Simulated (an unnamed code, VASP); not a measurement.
## Two plane-wave programs on Cu

```
Cu
1.0
    -1.42740    1.42740    1.34108
     1.42740   -1.42740    1.34108
     2.85479    2.85479    0.00000
Cu
2
Direct
  0.05177 0.94823 0.00000
  0.44823 0.55177 0.50000
```

Change from the starting cell: mode 1 frozen in at -0.209 Å and mode 5 at +0.000 Å (largest displacements).

Alike in both runs: task single point; functional LDA; k mesh 20 × 20 × 12; occupations gaussian, width 0.15 eV; no spin polarisation.

```csv
,VASP,unnamed code
version,VASP 6.6.1,unnamed code
potentials or method,"VASP PAW LDA potentials, release 64 (Cu), cutoff 520 eV","scalar-relativistic, plane waves, PAW"
valence electrons in the cell,22,38
```

VASP gave:

| Item | Value |
| --- | --- |
| gap on the k mesh at the Fermi level (eV) | none |
| pressure (GPa) | 1.5 |
| traceless stress, the component that is largest in VASP (GPa) | -2.58 |
| rms of the force components (eV/Å) | 0.004 |

What did the unnamed code give for the same quantities?

gap on the k mesh at the Fermi level (eV): none; pressure (GPa): 0.1; traceless stress, the component that is largest in VASP (GPa): -2.59; rms of the force components (eV/Å): 0.004.

LDA's correlation is that of Perdew and Zunger in VASP and of Perdew and Wang (1992) in the unnamed code. Atom by atom the forces differ by 0.001 eV/Å (rms over components). A gap of «none» marks a metal or a gap that the smearing closes. VASP's potentials hold 22 valence electrons a cell and the unnamed code's 38, so a difference there can come from the potentials and not from the codes.

How long it took:

- unnamed code: 16 s of wall time on 2 threads of an Arm Neoverse V1, started by `dft run input.yaml --threads 2 --pin off --max-ram 4096MiB --backend cpu --events-out ev --progress --plain --runs-dir out`.

Each run was timed once on a shared host, so it is rough. A time includes anything else that the run computed. The unnamed code was a development build.
